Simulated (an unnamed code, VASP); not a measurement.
Al4Cu: VASP beside the unnamed code

Contents of INCAR:

```
SYSTEM = Al4Cu
  PREC = Accurate
  ENCUT = 600
  EDIFF = 1E-6
  ISMEAR = 0
  SIGMA = 0.1
  LREAL = .FALSE.
  LASPH = .TRUE.
  NELM = 60
  ALGO = Normal
  ISIF = 3
  LWAVE = .FALSE.
  LCHARG = .FALSE.
  GGA = PE
  IBRION = 2
  NSW = 100
  EDIFFG = -0.01
```

The input KPOINTS:

```
regular mesh
0
G
  10 10 10
  0 0 0
```

File POSCAR:

```
Al4Cu
1.0
    0.0000000000      3.7058307940      3.7058307940
    3.7058307940      0.0000000000      3.7058307940
    3.7058307940      3.7058307940      0.0000000000
Al Cu
4 1
Direct
    0.3744108728      0.8767673817      0.3744108728
    0.3744108728      0.3744108728      0.3744108728
    0.8767673817      0.3744108728      0.3744108728
    0.3744108728      0.3744108728      0.8767673817
    0.7500000000      0.7500000000      0.7500000000
```

Input for the unnamed code:

```yaml
crystal:
  lattice:
    - [0.0, 3.705830794, 3.705830794]
    - [3.705830794, 0.0, 3.705830794]
    - [3.705830794, 3.705830794, 0.0]
  atoms:
    - { symbol: Al, position: [0.3744108728, 0.8767673817, 0.3744108728] }
    - { symbol: Al, position: [0.3744108728, 0.3744108728, 0.3744108728] }
    - { symbol: Al, position: [0.8767673817, 0.3744108728, 0.3744108728] }
    - { symbol: Al, position: [0.3744108728, 0.3744108728, 0.8767673817] }
    - { symbol: Cu, position: [0.75, 0.75, 0.75] }
basis:
  ecutwfc: 420
kpoints:
  mp_grid: { grid: [10, 10, 10] }
hamiltonian:
  xc: pbe
scf:
  occupations: { method: gaussian, width: 0.1 }
output:
  forces: true
  stress: true
  eigenvalues: true
  write_density: true
  write_potential: true
  elf: true
  volumetric_format: npy
relax:
  adjacent_minimum: "off"
  f_tol: 0.01
  max_steps: 80
  cell: { stress_tol: 0.05 }
```

Alike in both runs: task relaxation of cell and atoms; functional PBE; k mesh 10 × 10 × 10; occupations gaussian, width 0.1 eV; no spin polarisation.

|  | VASP | unnamed code |
| --- | --- | --- |
| version | VASP 6.6.1 | unnamed code |
| potentials or method | VASP PAW PBE potentials, release 64 (Al, Cu) | scalar-relativistic, plane waves, PAW |
| plane-wave cutoff (eV) | 600 | 420 |
| valence electrons in the cell | 23 | 31 |

The unnamed code gave:

| Property | Result |
| --- | --- |
| gap on the k mesh at the Fermi level, each at its own relaxed structure (eV) | none |
| relaxed volume (Å³/atom) | 20.35 |
| relaxed length of the cell vector where the two differ most in proportion (Å) | 5.241 |

Question: Estimate VASP's values.

Answer: gap on the k mesh at the Fermi level, each at its own relaxed structure (eV): none; relaxed volume (Å³/atom): 20.38; relaxed length of the cell vector where the two differ most in proportion (Å): 5.243.

A gap of «none» marks a metal or a gap that the smearing closes. VASP's potentials hold 23 valence electrons a cell and the unnamed code's 31, so a difference there can come from the potentials and not from the codes.

Time and hardware:

- unnamed code: 33 s of wall time on 1 thread of an Arm Neoverse V2, started by `dft run input.yaml --threads 1 --pin off --max-ram 2560MiB --backend cpu --events-out ev --progress --plain --runs-dir out`.

Each time is that of a single run on a host shared with other jobs, which can slow it. The unnamed code's time covers its whole relaxation, of 3 steps. The unnamed code was a development build. These times show the scale of the cost.
